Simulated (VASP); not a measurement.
Wanted: the native input for a VASP 6.6.1 run.

| Property | Result |
| --- | --- |
| Task | single point |
| Functional | PBEsol |
| Potentials or basis | VASP PAW PBE potentials, release 64 (Pb_d) |
| Cutoff | 500 eV |
| k mesh | 7 × 7 × 7 |
| Occupations | methfessel-paxton, width 0.1 eV |
| Spin | no spin polarisation |
| Dipole correction | no |
| Further INCAR settings | ALGO = Normal; EDIFF = 1e-06; NBANDS = 13 |

The structure of Pb lies in POSCAR:

```
Pb
1.0
   -1.8058959903      1.8058959903      1.8058959903
    1.8058959903     -1.8058959903      1.8058959903
    1.8058959903      1.8058959903     -1.8058959903
Pb
1
Direct
    0.0000000000      0.0000000000      0.0000000000
```

This isn't the form of Pb at room conditions, which is fcc.

One way to write it, as run:

INCAR

```
ALGO     = Normal         # electronic algorithm
EDIFF    = 1E-6           # SCF threshold, eV
ENCUT    = 500            # plane-wave cutoff, eV
GGA      = PS             # functional
GGA_COMPAT= F            
ISIF     = 2              # what is computed and relaxed
ISMEAR   = 1              # smearing method
LASPH    = T              # aspherical terms in the spheres
LCHARG   = F              # write CHGCAR
LREAL    = F              # projectors in reciprocal space
LWAVE    = F              # write WAVECAR
NBANDS   = 13             # bands
NELM     = 120            # most SCF steps
PREC     = Accurate       # precision mode
SIGMA    = 0.1            # smearing width, eV
```

KPOINTS

```
k-points
0
Gamma
  7 7 7
```

Potentials or basis: VASP PAW PBE potentials, release 64 (Pb_d).

The run is started by

```console
$ cat potpaw_PBE.64/Pb_d/POTCAR > POTCAR
$ mpirun -np 1 vasp_std > vasp.out
```

It gave:

```yaml
Pressure: 20.0 GPa
Band_gap_on_the_k_mesh: zero (bands 7 and 8 overlap by 12.54 eV)
```

Caveat: the cell stands under pressure; the PAW data sets were made with another functional, which shifts forces and pressure a little; spin-orbit coupling is left out, which moves the levels of the heavy elements.

Run time: 4.4 s on 1 thread of Intel(R) Xeon(R) Platinum 8375C CPU @ 2.90GHz (Ice Lake), on a shared host, peak memory 0.13 GiB.
